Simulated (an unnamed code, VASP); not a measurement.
SnO2 in VASP and in the unnamed code

File INCAR:

```
SYSTEM = SnO2
PREC     = Accurate       ! precision mode
ENCUT    = 600            ! plane-wave cutoff, eV
EDIFF    = 1E-7           ! SCF threshold, eV
ISMEAR   = -1             ! smearing method
SIGMA    = 0.05           ! smearing width, eV
LREAL    = .False.        ! projectors in reciprocal space
LASPH    = .True.         ! aspherical terms in the spheres
NELM     = 100            ! most SCF steps
ALGO     = Normal         ! electronic algorithm
ISIF     = 3              ! what is computed and relaxed
LWAVE    = .False.        ! write WAVECAR
LCHARG   = .False.        ! write CHGCAR
GGA      = RE             ! functional
IVDW     = 13             ! dispersion correction
IBRION   = 2              ! ionic algorithm
NSW      = 60             ! ionic steps
EDIFFG   = -0.01          ! ionic threshold
```

KPOINTS

```
regular mesh
0
Gamma
  6 6 8
  0 0 0
```

Contents of POSCAR:

```
SnO2
1.0
    4.7880040000      0.0000000000      0.0000000000
    0.0000000000      4.8665820000      0.0000000000
    0.0000000000      0.0000000000      3.2408980000
Sn O
2 4
Direct
    0.0000000000      0.0000000000      0.0000000000
    0.5000000000      0.5000000000      0.5000000000
    0.7081450000      0.6789580000      0.0000000000
    0.2081450000      0.8210420000      0.5000000000
    0.7918550000      0.1789580000      0.5000000000
    0.2918550000      0.3210420000      0.0000000000
```

The input input.yaml:

```yaml
crystal:
  lattice:
    - [4.788004, 0.0, 0.0]
    - [0.0, 4.866582, 0.0]
    - [0.0, 0.0, 3.240898]
  atoms:
    - { symbol: Sn, position: [0.0, 0.0, 0.0] }
    - { symbol: Sn, position: [0.5, 0.5, 0.5] }
    - { symbol: O, position: [0.708145, 0.678958, 0.0] }
    - { symbol: O, position: [0.208145, 0.821042, 0.5] }
    - { symbol: O, position: [0.791855, 0.178958, 0.5] }
    - { symbol: O, position: [0.291855, 0.321042, 0.0] }
hamiltonian:
  xc: revpbe
  pseudopotentials: { kind: paw }
  dispersion: d4
kpoints:
  mp_grid: { grid: [6, 6, 8] }
scf:
  occupations: { method: fermi_dirac, width: 0.05 }
output:
  forces: true
  stress: true
  eigenvalues: true
relax:
  f_tol: 0.01
  max_steps: 40
  cell: { stress_tol: 0.05 }
```

Alike in both runs: task relaxation of cell and atoms; functional revPBE; dispersion D4; k mesh 6 × 6 × 8; occupations fermi-dirac, width 0.05 eV; no spin polarisation.

|  | VASP | unnamed code |
| --- | --- | --- |
| version | VASP 6.6.1 | unnamed code |
| potentials or method | VASP PAW PBE potentials, release 64 (Sn_d, O) | unnamed-code PAW |
| plane-wave cutoff (eV) | 600 | 420 |
| valence electrons in the cell | 52 | 52 |

The unnamed code gave:

```
gap on the k mesh at the Fermi level, each at its own relaxed structure (eV)  : 0.96
relaxed volume (Å³/atom)                                                      : 12.29
relaxed length of the cell vector where the two differ most in proportion (Å) : 3.229
```

Question: What did VASP give for the same quantities?

Answer: gap on the k mesh at the Fermi level, each at its own relaxed structure (eV): 0.92; relaxed volume (Å³/atom): 12.31; relaxed length of the cell vector where the two differ most in proportion (Å): 3.233.

VASP's potentials were made for PBE, not for revPBE.

Noted on the unnamed code's run: the plane-wave basis is chosen anew once the cell has moved, so the energies of steps on either side of that aren't comparable.

Cost of the runs:

- unnamed code: 54 s of wall time on 2 threads of an Intel Xeon at 2.1 GHz (Emerald Rapids), started by `dft run input.yaml --threads 2 --pin off --max-ram 5632MiB --backend cpu --events-out ev --progress --plain --runs-dir out`.

Each time is that of a single run on a host shared with other jobs, which can slow it. The unnamed code's time covers its whole relaxation, of 8 steps. The unnamed code was a development build. These times show the scale of the cost.
